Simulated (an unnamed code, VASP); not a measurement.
## Nb in VASP and in the unnamed code

```
CELL_PARAMETERS angstrom
0.00000 2.17461 2.00064
2.17461 0.00000 2.00064
2.17461 2.17461 0.00000
ATOMIC_POSITIONS crystal
Nb 0.00000 0.00000 0.00000
```

Alike in both runs: task single point; functional PBEsol; k mesh 22 × 22 × 22; occupations gaussian, width 0.15 eV; no spin polarisation.

|  | VASP | unnamed code |
| --- | --- | --- |
| version | VASP 6.6.1 | unnamed code |
| potentials or method | VASP PAW PBE potentials, release 64 (Nb_sv) | scalar-relativistic, plane waves, PAW |
| plane-wave cutoff (eV) | 520 | 420 |
| valence electrons in the cell | 13 | 13 |

```csv
,VASP,unnamed code,unnamed code less VASP
gap on the k mesh at the Fermi level (eV),none,none,-
pressure (GPa),-8.3,-8.0,+0.27
"traceless stress, the component that is largest in VASP (GPa)",-10.88,-10.94,-0.058
```

VASP's potentials were made for PBE, not for PBEsol. A gap of «none» marks a metal or a gap that the smearing closes.

Run times:

- unnamed code: 10 s of wall time on 1 thread of an Arm Neoverse V1, started by `dft run input.yaml --threads 1 --pin off --max-ram 2560MiB --backend cpu --events-out ev --progress --plain --runs-dir out`.

Each time is that of a single run on a shared host, so it is rough. A run may also have computed things that aren't shown. The unnamed code was a development build.
